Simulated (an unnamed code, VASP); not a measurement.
**ScF6 in VASP and in the unnamed code**

```
Sc F
1.0
     0.00000    3.86484    3.86484
     3.86484    0.00000    3.86484
     3.86484    3.86484    0.00000
Sc F
1 6
Direct
  0.00000 0.00000 0.00000
  0.26126 0.73874 0.73874
  0.73874 0.26126 0.26126
  0.73874 0.26126 0.73874
  0.26126 0.73874 0.26126
  0.73874 0.73874 0.26126
  0.26126 0.26126 0.73874
```

Alike in both runs: functional PBE; k mesh 4 × 4 × 4; occupations gaussian, width 0.2 eV; no spin polarisation.

The unnamed code relaxed the structure, and its values are those at the end. VASP's run is a single point on that final structure, the one shown.

|  | VASP | unnamed code |
| --- | --- | --- |
| version | VASP 6.6.1 | unnamed code |
| potentials or method | VASP PAW PBE potentials, release 64 (Sc_sv, F) | scalar-relativistic, plane waves, PAW |
| plane-wave cutoff (eV) | 600 | 420 |
| valence electrons in the cell | 53 | 53 |

|  | VASP | unnamed code | unnamed code less VASP |
| --- | --- | --- | --- |
| gap on the k mesh at the Fermi level (eV) | none | none | - |
| pressure (GPa) | 0.5 | 0.4 | -0.11 |
| rms of the force components (eV/Å) | 0.043 | 0.007 | -0.0363 |

A gap of «none» marks a metal or a gap that the smearing closes.

Cost of the runs:

- unnamed code: 8.8 s of wall time on 1 thread of an AMD EPYC 9R45 (Zen 5), started by `dft run input.yaml --threads 1 --pin off --max-ram 2560MiB --backend cpu --events-out ev --progress --plain --runs-dir out`.

Each run was timed once on a host shared with other jobs, which can slow it. The unnamed code's time covers its whole relaxation, of 12 steps. The unnamed code was a development build. These times show the scale of the cost.
